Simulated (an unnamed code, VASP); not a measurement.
# WS2: VASP beside the unnamed code

The input INCAR:

```
ALGO = Normal ; EDIFF = 1E-6
ENCUT = 500 ; GGA = CA
GGA_COMPAT = F ; ISIF = 2
ISMEAR = 1 ; LASPH = T
LCHARG = F ; LREAL = F
LWAVE = F ; NBANDS = 20
NELM = 120 ; PREC = Accurate
SIGMA = 0.147
```

File KPOINTS:

```
k-points
0
Gamma
  11 11 11
```

File POSCAR:

```
WS2
1.0
    1.5790000000      0.9116360000      6.1633330000
   -1.5790000000      0.9116360000      6.1633330000
    0.0000000000     -1.8232720000      6.1633330000
W S
1 2
Direct
    0.0000000000      0.0000000000      0.0000000000
    0.2497000000      0.2497000000      0.2497000000
    0.4190000000      0.4190000000      0.4190000000
```

Input for the unnamed code:

```yaml
crystal:
  lattice:
    - [1.579, 0.911636, 6.163333]
    - [-1.579, 0.911636, 6.163333]
    - [0.0, -1.823272, 6.163333]
  atoms:
    - { symbol: W, position: [0.0, 0.0, 0.0] }
    - { symbol: S, position: [0.24970000000000003, 0.2497, 0.24970000000000003] }
    - { symbol: S, position: [0.419, 0.41899999999999993, 0.419] }
basis:
  ecutwfc: 489.804952427784
kpoints:
  mp_grid:
    grid: [11, 11, 11]
    shift: [0.0, 0.0, 0.0]
hamiltonian:
  xc: lda
  pseudopotentials:
    kind: paw
scf:
  occupations:
    method: cold
    width: 0.25
output:
  stress: true
```

Alike in both runs: task single point; functional LDA; k mesh 11 × 11 × 11; no spin polarisation.

|  | VASP | unnamed code |
| --- | --- | --- |
| version | VASP 6.6.1 | unnamed code |
| potentials or method | VASP PAW LDA potentials, release 64 (W_sv, S), cutoff 500 eV | plane waves, PAW |
| occupations | methfessel-paxton of order 1, width 0.147 eV | cold, width 0.25 eV |
| valence electrons in the cell | 26 | 26 |

```tsv
	VASP	unnamed code	unnamed code less VASP
pressure (GPa)	-3.3	-3.7	-0.38
traceless stress, the component that is largest in VASP (GPa)	0.34	0.32	-0.017
```

LDA's correlation is that of Perdew and Zunger in VASP and of Perdew and Wang (1992) in the unnamed code.

Neither program's run includes spin-orbit coupling.
